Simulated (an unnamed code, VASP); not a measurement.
## Y2Mo2C: VASP beside the unnamed code

```
Y Mo C
1.0
    -2.03638    2.03638    5.34297
     2.03638   -2.03638    5.34297
     2.03638    2.03638   -5.34297
Y Mo C
2 2 1
Direct
  0.25000 0.75000 0.50000
  0.75000 0.25000 0.50000
  0.62600 0.62600 0.00000
  0.37400 0.37400 0.00000
  0.00000 0.00000 0.00000
```

Alike in both runs: task relaxation of cell and atoms; functional PBE; k mesh 6 × 6 × 6; occupations gaussian, width 0.1 eV; no spin polarisation.

|  | VASP | unnamed code |
| --- | --- | --- |
| version | VASP 6.6.1 | unnamed code |
| potentials or method | VASP PAW PBE potentials, release 64 (Y_sv, Mo_sv, C), cutoff 600 eV | scalar-relativistic, plane waves, PAW |
| valence electrons in the cell | 54 | 54 |

|  | VASP | unnamed code | unnamed code less VASP |
| --- | --- | --- | --- |
| gap on the k mesh at the Fermi level, each at its own relaxed structure (eV) | none | none | - |
| relaxed volume (Å³/atom) | 24.14 | 24.28 | +0.144 |
| relaxed length of the cell vector where the two differ most in proportion (Å) | 6.867 | 6.854 | -0.0130 |

A gap of «none» marks a metal or a gap that the smearing closes.

The k mesh is coarse, so the values compare programs but aren't converged. Noted on VASP's run: the volume moved by over 15 %.

Cost of the runs:

|  | VASP | unnamed code |
| --- | --- | --- |
| wall time | not given | 63 s |
| run on | 1 core | 1 thread |
| processor | Intel Xeon Platinum 8259CL (Skylake/Cascade Lake) | Arm Neoverse V1 |
| launch command | `mpirun -np 1 vasp_std > vasp.out` | `dft run input.yaml --threads 1 --pin off --max-ram 2560MiB --backend cpu --events-out ev --progress --plain --runs-dir out` |

Each run was timed once on a shared host, so it is rough. The unnamed code's time covers its whole relaxation, of 10 steps. The unnamed code was a development build.
